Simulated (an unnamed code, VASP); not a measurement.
Two plane-wave programs on GaP

```
CELL_PARAMETERS angstrom
0.03634 2.76174 2.76174
2.76174 0.03634 2.76174
2.76174 2.76174 0.03634
ATOMIC_POSITIONS crystal
Ga 0.00078 0.00078 0.00078
P 0.24922 0.24922 0.24922
```

Change from the starting cell: shear_111 strain +2.0%.

Alike in both runs: task single point; functional HSE06; k mesh 6 × 6 × 6; no spin polarisation.

|  | VASP | unnamed code |
| --- | --- | --- |
| version | VASP 6.6.1 | unnamed code |
| potentials or method | VASP PAW PBE potentials, release 64 (Ga_d, P) | plane waves, PAW |
| plane-wave cutoff (eV) | 520 | 420 |
| occupations | gaussian, width 0.01 eV | fixed |
| valence electrons in the cell | 18 | 18 |

|  | VASP | unnamed code | unnamed code less VASP |
| --- | --- | --- | --- |
| gap on the k mesh at the Fermi level (eV) | 2.24 | 2.24 | -0.002 |
| pressure (GPa) | -1.1 | -1.0 | +0.15 |
| traceless stress, the component that is largest in VASP (GPa) | -0.95 | -0.95 | -0.002 |

The unnamed code's warnings: stress exchange threshold loose, stress scf threshold loose.

Time and hardware:

- unnamed code: 77 s of wall time on 4 threads of an Intel Xeon at 2.5 GHz (Skylake/Cascade Lake), started by `dft run input.yaml --threads 4 --pin off --max-ram 4608MiB --backend cpu --events-out ev --progress --plain --runs-dir out`.

Each time is that of a single run on a host shared with other jobs, which can slow it. A run may also have computed things that aren't shown. The unnamed code was a development build. These times show the scale of the cost.
